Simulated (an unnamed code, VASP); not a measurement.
Two plane-wave programs on BaZrO3

File POSCAR:

```
BaZrO3
1.0
    3.8313425577      0.0000000000      0.0000000000
    0.0000000000      3.8313425577      0.0000000000
    0.0000000000      0.0000000000      4.9807453250
Ba Zr O
1 1 3
Direct
    0.5000000000      0.5000000000      0.5000000000
    0.0000000000      0.0000000000      0.0000000000
    0.5000000000      0.0000000000      0.0000000000
    0.0000000000      0.5000000000      0.0000000000
    0.0000000000      0.0000000000      0.5000000000
```

The input INCAR.step1:

```
SYSTEM = BaZrO3
ALGO = Normal
EDIFF = 1E-4
ENCUT = 520
GGA = PE
ISMEAR = 0
LASPH = .True.
LCHARG = .False.
LREAL = .False.
LWAVE = .True.
NBANDS = 28
NELM = 100
PREC = Accurate
SIGMA = 0.05
```

File INCAR.step2:

```
SYSTEM = BaZrO3
ALGO = Normal
EDIFF = 1E-6
ENCUT = 520
ISIF = 2
ISMEAR = 0
ISTART = 1
LASPH = .True.
LCHARG = .False.
LMIXTAU = .True.
LREAL = .False.
LWAVE = .False.
METAGGA = R2SCAN
NBANDS = 28
NELM = 100
PREC = Accurate
SIGMA = 0.05
```

KPOINTS

```
k-points
0
Gamma
  6 6 6
  0 0 0
```

Input for the unnamed code:

```yaml
crystal:
  lattice:
    - [3.8313425577, 0.0, 0.0]
    - [0.0, 3.8313425577, 0.0]
    - [0.0, 0.0, 4.980745325]
  atoms:
    - { symbol: Ba, position: [0.5, 0.5, 0.5] }
    - { symbol: Zr, position: [0.0, 0.0, 0.0] }
    - { symbol: O, position: [0.5, 0.0, 0.0] }
    - { symbol: O, position: [0.0, 0.5, 0.0] }
    - { symbol: O, position: [0.0, 0.0, 0.5] }
basis:
  ecutwfc: 500
kpoints:
  mp_grid: { grid: [6, 6, 6] }
hamiltonian:
  xc: r2scan
scf:
  occupations: { method: gaussian, width: 0.05 }
output:
  forces: true
  stress: true
  eigenvalues: true
```

Alike in both runs: task single point; functional r2SCAN; k mesh 6 × 6 × 6; occupations gaussian, width 0.05 eV; no spin polarisation.

|  | VASP | unnamed code |
| --- | --- | --- |
| version | VASP 6.6.1 | unnamed code |
| potentials or method | VASP PAW PBE potentials, release 64 (Ba_sv, Zr_sv, O) | scalar-relativistic, plane waves, PAW |
| plane-wave cutoff (eV) | 520 | 500 |
| valence electrons in the cell | 40 | 40 |

|  | VASP | unnamed code | unnamed code less VASP |
| --- | --- | --- | --- |
| gap on the k mesh at the Fermi level (eV) | 3.34 | 3.38 | +0.040 |
| least direct gap on the mesh (eV) | 3.49 | 3.53 | +0.045 |
| pressure (GPa) | 22.0 | 20.5 | -1.48 |
| traceless stress, the component that is largest in VASP (GPa) | -38.12 | -36.94 | +1.180 |

VASP's potentials were made for PBE, not for r2SCAN.

Neither program's run includes spin-orbit coupling.

How long it took:

- unnamed code: 8.4 s of wall time on 1 thread of a virtual AMD Turin (Zen 5), started by `dft run input.yaml --threads 1 --pin off --max-ram 2560MiB --backend cpu --events-out ev --progress --plain --runs-dir out`.

Each run was timed once on a host shared with other jobs, which can slow it. A time includes anything else that the run computed. The unnamed code was a development build.
